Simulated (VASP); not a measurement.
Wanted: the native input for a VASP 6.6.1 run.

- Task: single point
- Functional: RPBE
- Dispersion: D4
- Potentials or basis: VASP PAW PBE potentials, release 64 (Cu)
- Cutoff: 520 eV
- k mesh: 11 × 11 × 11
- Occupations: fermi-dirac, width 0.05 eV
- Spin: no spin polarisation
- Dipole correction: no
- Further INCAR settings: ALGO = Normal; EDIFF = 1e-06; NBANDS = 18

The structure of Cu lies in POSCAR:

```
Cu
1.0
    1.2092527467     -3.9436300558      0.0000000000
    1.2092527467      3.9436300558      0.0000000000
    0.0000000000      0.0000000000      2.4704320191
Cu
2
Direct
    0.8669747109      0.1330252891      0.7500000000
    0.1330252891      0.8669747109      0.2500000000
```

The input as run:

INCAR

```
SYSTEM = Cu
PREC = Accurate
ENCUT = 520
EDIFF = 1E-6
ISMEAR = -1
SIGMA = 0.05
LREAL = .FALSE.
LASPH = .TRUE.
NELM = 60
ALGO = Normal
ISIF = 2
LWAVE = .FALSE.
LCHARG = .FALSE.
GGA = RP
IVDW = 13
NBANDS = 18
```

KPOINTS

```
Automatic mesh
0
G
  11 11 11
  0 0 0
```

Potentials or basis: VASP PAW PBE potentials, release 64 (Cu).

Command:

```bash
$ cat potpaw_PBE.64/Cu/POTCAR > POTCAR
$ mpirun -np 1 vasp_std > vasp.out
```

Results of the run:

| Property | Result |
| --- | --- |
| Pressure | 0.5 GPa |
| Largest force | 0.006 eV/Å |
| Band gap on the k mesh | zero (bands 11 and 12 overlap by 5.53 eV) |
| Dispersion energy per atom | -1.129 eV |

Caveat: the dispersion term is far too large for a dense solid, which distorts pressure and volume; the PAW data sets were made with another functional, which shifts forces and pressure a little.

Wall time 70 s on 1 thread of AMD EPYC 9R45 96-Core Processor (Zen 5), on a shared host, peak memory 0.17 GiB.
